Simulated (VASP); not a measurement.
# WCl (P-6m2) in VASP: single point with PBE

Aim: the single point of WCl with PBE.

All numbers are computed with VASP 6.6.1; they aren't measurements. Logs are shortened: lines on timing, memory, paths and dates and some standing lists are left out, and cuts for length are marked.

**1. The cell of the first run**

The structure is hexagonal, space group P-6m2 (No. 187). Conventional cell: a = 2.904 Å, b = 2.904 Å, c = 4.390 Å, α = 90.00°, β = 90.00°, γ = 120.00°. Within 3.6 Å of W (site symmetry -6m2) lie 6 Cl at 2.76 Å and 6 W at 2.90 Å. Cl (site symmetry -6m2) has 6 W at 2.76 Å and 6 Cl at 2.90 Å within 3.6 Å.

**2. Single point, PBE**

Input file INCAR:

```
SYSTEM = WCl
ALGO = Normal ; EDIFF = 1E-6
ENCUT = 500 ; GGA = PE
GGA_COMPAT = .FALSE. ; ISIF = 2
ISMEAR = 0 ; LASPH = .TRUE.
LCHARG = .FALSE. ; LREAL = .FALSE.
LWAVE = .FALSE. ; NBANDS = 18
NELM = 120 ; PREC = Accurate
SIGMA = 0.2
```

Input file KPOINTS:

```
k-points
0
G
  7 7 4
  0 0 0
```

Input file POSCAR:

```
WCl
1.0
    2.9037266350      0.0000000000      0.0000000000
   -1.4518633175      2.5147010315      0.0000000000
    0.0000000000      0.0000000000      4.3897030295
W Cl
1 1
Direct
    0.3333333333      0.6666666667      0.5000000000
    0.0000000000      0.0000000000      0.0000000000
```

Potentials or basis: VASP PAW PBE potentials, release 64 (W_sv, Cl).

The run is started by

```bash
$ cat potpaw_PBE.64/W_sv/POTCAR potpaw_PBE.64/Cl/POTCAR > POTCAR
$ mpirun -np 1 vasp_std > vasp.out
```

OUTCAR:

```text
SYSTEM = WCl
   EDIFF = 1E-6
   ENCUT = 500
   GGA = PE
   ISIF = 2
   ISMEAR = 0
   LASPH = .TRUE.
   LREAL = .FALSE.
   NELM = 120
   PREC = Accurate

 ion  position               nearest neighbor table
   1  0.333  0.667  0.500-   2 2.76   2 2.76   2 2.76   2 2.76   2 2.76   2 2.76
   2  0.000  0.000  0.000-   1 2.76   1 2.76   1 2.76   1 2.76   1 2.76   1 2.76

  LATTYP: Found a hexagonal cell.
 ALAT       =     2.9037266350
 C/A-ratio  =     1.5117480332

  Lattice vectors:

 A1 = (   2.9037266350,   0.0000000000,   0.0000000000)
 A2 = (  -1.4518633175,   2.5147010315,   0.0000000000)
 A3 = (   0.0000000000,   0.0000000000,   4.3897030295)

Analysis of symmetry for initial positions (statically):
=====================================================================
 Subroutine PRICEL returns:
 Original cell was already a primitive cell.

 Routine SETGRP: Setting up the symmetry group for a
 hexagonal supercell.

 Subroutine GETGRP returns: Found 12 space group operations
 (whereof 12 operations were pure point group operations)
 out of a pool of 24 trial point group operations.

The static configuration has the point symmetry D_3h.

Analysis of symmetry for dynamics (positions and initial velocities):
=====================================================================
 Subroutine PRICEL returns:
 Original cell was already a primitive cell.

 Routine SETGRP: Setting up the symmetry group for a
 hexagonal supercell.

 Subroutine GETGRP returns: Found 12 space group operations
 (whereof 12 operations were pure point group operations)
 out of a pool of 24 trial point group operations.

The dynamic configuration has the point symmetry D_3h.

 Subroutine INISYM returns: Found 12 space group operations
 (whereof 12 operations are pure point group operations),
 and found     1 'primitive' translations

----------------------------------------------------------------------------------------

                                     Primitive cell

  volume of cell :      32.0536

  direct lattice vectors                    reciprocal lattice vectors
     2.903726635  0.000000000  0.000000000     0.344385035  0.198830793  0.000000000
    -1.451863317  2.514701032  0.000000000     0.000000000  0.397661586  0.000000000
     0.000000000  0.000000000  4.389703029     0.000000000  0.000000000  0.227805843

  length of vectors
     2.903726635  2.903726635  4.389703029     0.397661586  0.397661586  0.227805843

  position of ions in fractional coordinates (direct lattice)
     0.333333333  0.666666667  0.500000000
[... 76 lines left out ...]
   NELM   =    120;   NELMIN=  2; NELMDL= -5     # of ELM steps
   EDIFF  = 0.1E-05   stopping-criterion for ELM
   LREAL  =      F    real-space projection
   EDIFFG = 0.1E-04   stopping-criterion for IOM
   NSW    =      0    number of steps for IOM
   IBRION =     -1    ionic relax: 0-MD 1-quasi-New 2-CG
   NFREE  =      0    steps in history (QN), initial steepest desc. (CG)
   ISIF   =      2    stress and relaxation
   ISYM   =      2    0-nonsym 1-usesym 2-fastsym
   POTIM  = 0.5000    time-step for ionic-motion
   TEBEG  =    0.0;   TEEND  =   0.0 temperature during run
   PSTRESS=    0.0 pullay stress
   NELECT =      21.0000    total number of electrons
   NUPDOWN=      -1.0000    fix difference up-down
   EMIN   =  10.00;   EMAX   =-10.00  energy-range for DOS
   EFERMI =   0.00;   METHOD = LEGACY
   ISMEAR =     0;   SIGMA  =   0.20  broadening in eV -4-tet -1-fermi 0-gaus
   EFERMI_NEDOS =   21; number of points for ismear=-14 and -15
   IALGO  =     38    algorithm
   IMIX   =      4    mixing-type and parameters
     AMIX     =   0.40;   BMIX     =  1.00
     AMIX_MAG =   1.60;   BMIX_MAG =  1.00
  volume/ion in A,a.u.               =      16.03       108.15
  Fermi-wavevector in a.u.,A,eV,Ry     =   1.421856  2.686918 27.506539  2.021674
  Thomas-Fermi vector in A             =   2.542621
   LORBIT       =      0    0 simple, 1 ext, 2 COOP (PROOUT), +10 PAW based schemes
   GGA     = PE    functional components
   LHFCALC =     F    Hartree Fock is set to
   AEXX    =    0.0000 exact exchange contribution
   IVDW    =     0    specifies the selected vdW correction
   LEPSILON=     F    determine dielectric tensor
   LRPA    =     F    only Hartree local field effects (RPA)
 non-spin polarized calculation
 Gauss-broadening in eV      SIGMA  =   0.20
  energy-cutoff  :      500.00
  volume of cell :       32.05
 maximum number of plane-waves:       822
 NGX is ok and might be reduce to    24
   NGX = 11   NGY = 11   NGZ = 17

 number of electron      21.0000005 magnetization

 Free energy of the ion-electron system (eV)
  ---------------------------------------------------
  ext. energy  EPLUGINS =         0.00000000
  ---------------------------------------------------
  free energy    TOTEN  =       -12.80407169 eV

  energy without entropy =      -12.77976362  energy(sigma->0) =      -12.79191766

 E-fermi :   9.8069     XC(G=0): -12.3224

 val. band max:        9.6699689998   @ k =   0.2857   0.1429   0.2500
 cond. band min:       9.8330802240   @ k =   0.1429   0.0000   0.5000
 fundamental gap:      0.1631112242
 Fermi energy:         9.8069394198

 k-point     1 :       0.0000    0.0000    0.0000
  band No.  band energies     occupation
      1     -64.6010      2.00000
      2     -29.0671      2.00000
      3     -28.2885      2.00000
      4     -28.2885      2.00000
      5      -9.1606      2.00000
      6       2.5402      2.00000
[... 481 lines left out ...]
      5      -6.9323      2.00000
      6       2.1993      2.00000
[... 10 lines left out ...]
     17      21.2035      0.00000
     18      21.5845      0.00000

------------------------ aborting loop because EDIFF is reached ----------------------------------------

  FORCE on cell =-STRESS in cart. coord.  units (eV):
  Direction    XX          YY          ZZ          XY          YZ          ZX
  --------------------------------------------------------------------------------------
  -------------------------------------------------------------------------------------
  Total        0.0306097      0.0306097      0.1438271      0.0000000     -0.0000000      0.0000000
  in kB        1.5300011      1.5300011      7.1890918      0.0000000     -0.0000000      0.0000000
  external PRESSURE =       3.4163647 kB  Pullay stress =       0.0000000 kB

 VOLUME and BASIS-vectors are now :
 -----------------------------------------------------------------------------
  energy-cutoff  :      500.00
  volume of cell :       32.05
      direct lattice vectors                 reciprocal lattice vectors
     2.903726635  0.000000000  0.000000000     0.344385035  0.198830793  0.000000000
    -1.451863317  2.514701032  0.000000000     0.000000000  0.397661586  0.000000000
     0.000000000  0.000000000  4.389703029     0.000000000  0.000000000  0.227805843

 POSITION                                       TOTAL-FORCE (eV/Angst)
 -----------------------------------------------------------------------------------
     -0.00000      1.67647      2.19485        -0.000000     -0.000000      0.000000
      0.00000      0.00000      0.00000         0.000000      0.000000      0.000000
 -----------------------------------------------------------------------------------
    total drift:                                0.000000     -0.000000     -0.000000

  FREE ENERGIE OF THE ION-ELECTRON SYSTEM (eV)
  ---------------------------------------------------
  free  energy   TOTEN  =       -12.8040716910 eV

  energy  without entropy=      -12.7797636216  energy(sigma->0) =      -12.79191766
```

OSZICAR:

```text
N       E                     dE             d eps       ncg     rms          rms(c)
DAV:   1     0.175034708553E+03    0.17503E+03   -0.11559E+04   864   0.116E+03
DAV:   2    -0.745250998915E+01   -0.18249E+03   -0.17762E+03  1058   0.349E+02
DAV:   3    -0.133902833624E+02   -0.59378E+01   -0.58794E+01   956   0.599E+01
DAV:   4    -0.134432922620E+02   -0.53009E-01   -0.52974E-01  1044   0.623E+00
DAV:   5    -0.134438938822E+02   -0.60162E-03   -0.60160E-03   962   0.664E-01    0.197E+01
DAV:   6    -0.129023077024E+02    0.54159E+00   -0.93320E-01   932   0.760E+00    0.983E+00
DAV:   7    -0.128057866818E+02    0.96521E-01   -0.28864E-01   978   0.348E+00    0.239E+00
DAV:   8    -0.128047716694E+02    0.10150E-02   -0.92643E-03   950   0.695E-01    0.923E-01
DAV:   9    -0.128041154181E+02    0.65625E-03   -0.29501E-03   998   0.441E-01    0.191E-01
DAV:  10    -0.128040687128E+02    0.46705E-04   -0.10890E-04   920   0.814E-02    0.402E-02
DAV:  11    -0.128040718543E+02   -0.31415E-05   -0.11332E-05   982   0.250E-02    0.652E-03
DAV:  12    -0.128040716910E+02    0.16331E-06   -0.38644E-07   536   0.451E-03
   1 F= -.12804072E+02 E0= -.12791918E+02  d E =-.243081E-01
```

Run time: 6.5 s. Hardware: 1 thread of Intel Xeon Platinum 8559C (Emerald Rapids), shared host; peak memory 0.15 GiB.

What came out:

```
Free energy : -12.8041 eV
Pressure    : 0.3 GPa
```

Levels at points of the mesh, in eV from the Fermi level:
```
           k point  band 8  band 9  band 10  band 11  band 12  band 13
(0.00, 0.00, 0.00)   -2.56   -2.56     0.09     0.09     0.76     1.80
(0.00, 0.00, 0.50)   -2.34   -2.34    -0.63    -0.63     2.08     2.08
```

Caveat: spin-orbit coupling is left out, which moves the levels of the heavy elements; an odd number of electrons without spin polarisation forces a metal; a magnetic or distorted state may lie lower.
